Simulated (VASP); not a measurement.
## TiCo3: single point with PBEsol

TiCo3:

```xyz
4
Lattice="3.7360 0.0000 0.0000 0.0000 3.7360 0.0000 0.0000 0.0000 3.7360" Properties=species:S:1:pos:R:3 pbc="T T T"
Ti    0.0000    0.0000    0.0000
Co    0.0000    1.8680    1.8680
Co    1.8680    0.0000    1.8680
Co    1.8680    1.8680    0.0000
```

```yaml
Program: VASP 6.6.1
Task: single point
Functional: PBEsol
Potentials_or_basis: VASP PAW PBE potentials, release 64 (Ti_sv, Co)
Cutoff: 520 eV
k_mesh: 12 × 12 × 12
Occupations: gaussian, width 0.15 eV
Spin: collinear spin, ferromagnetic start
Starting_moments: "[0.9, 1.98, 1.98, 1.98] μB"
Fixed_moment: 6.84 μB
Dipole_correction: no
Further_INCAR_settings: ALGO = Fast; EDIFF = 1e-07; NBANDS = 32
```

```
Pressure                                              : -8.5 GPa
Net moment                                            : 6.84 μB per cell
Site moments                                          : Ti +0.51; Co +2.02 μB
Valence electrons inside the program's atomic spheres : Ti 10.29; Co 8.08
```

Wall time 4.4 min on 1 thread of AMD EPYC 9R45 96-Core Processor (Zen 5), with other jobs on the host, peak memory 0.29 GiB.

Caveat: the cell stands under tension; the PAW data sets were made with another functional, which shifts forces and pressure a little; the total moment is fixed, so each spin has its own Fermi level and the state may be an excited one.
